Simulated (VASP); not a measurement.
Here is a VASP 6.6.1 calculation.

Contents of INCAR:

```
PREC     = Accurate       # precision mode
ENCUT    = 700            # plane-wave cutoff, eV
EDIFF    = 1E-6           # SCF threshold, eV
ISMEAR   = 0              # smearing method
SIGMA    = 0.05           # smearing width, eV
LREAL    = False          # projectors in reciprocal space
LASPH    = True           # aspherical terms in the spheres
NELM     = 120            # most SCF steps
ALGO     = Normal         # electronic algorithm
ISIF     = 2              # what is computed and relaxed
LWAVE    = False          # write WAVECAR
LCHARG   = False          # write CHGCAR
GGA      = PS             # functional
NBANDS   = 22             # bands
GGA_COMPAT= False
```

The input KPOINTS:

```
Automatic mesh
0
Gamma
  12 12 6
```

The input POSCAR:

```
NiO2
1.0
    2.7304424938      0.0000000000      0.0000000000
   -1.3652212469      2.3646325632      0.0000000000
    0.0000000000      0.0000000000      5.1695467736
Ni O
1 2
Direct
    0.0000000000      0.0000000000      0.5000000000
    0.6666666667      0.3333333333      0.6876599244
    0.3333333333      0.6666666667      0.3123400756
```

Potentials or basis: VASP PAW PBE potentials, release 64 (Ni_sv_GW, O).

The run is started by

```sh
$ cat potpaw_PBE.64/Ni_sv_GW/POTCAR potpaw_PBE.64/O/POTCAR > POTCAR
$ mpirun -np 1 vasp_std > vasp.out
```

(1) Estimate the pressure.

(2) What does it give for the band gap on the k mesh?

(3) Predict the largest force.

Results:

(1) 3.1 GPa.

(2) 1.18 eV (least direct gap 1.37 eV).

(3) 0.180 eV/Å.

Caveat: the stress differs along the axes, from -3 to 6 GPa; the PAW data sets were made with another functional, which shifts forces and pressure a little; the run has no spin polarisation.

The PBEsol single point behind this (3 atoms in its input) took 58 s of wall time on one MPI rank of Intel Xeon Platinum 8488C (Sapphire Rapids). The host was shared with other jobs, which can slow a run.
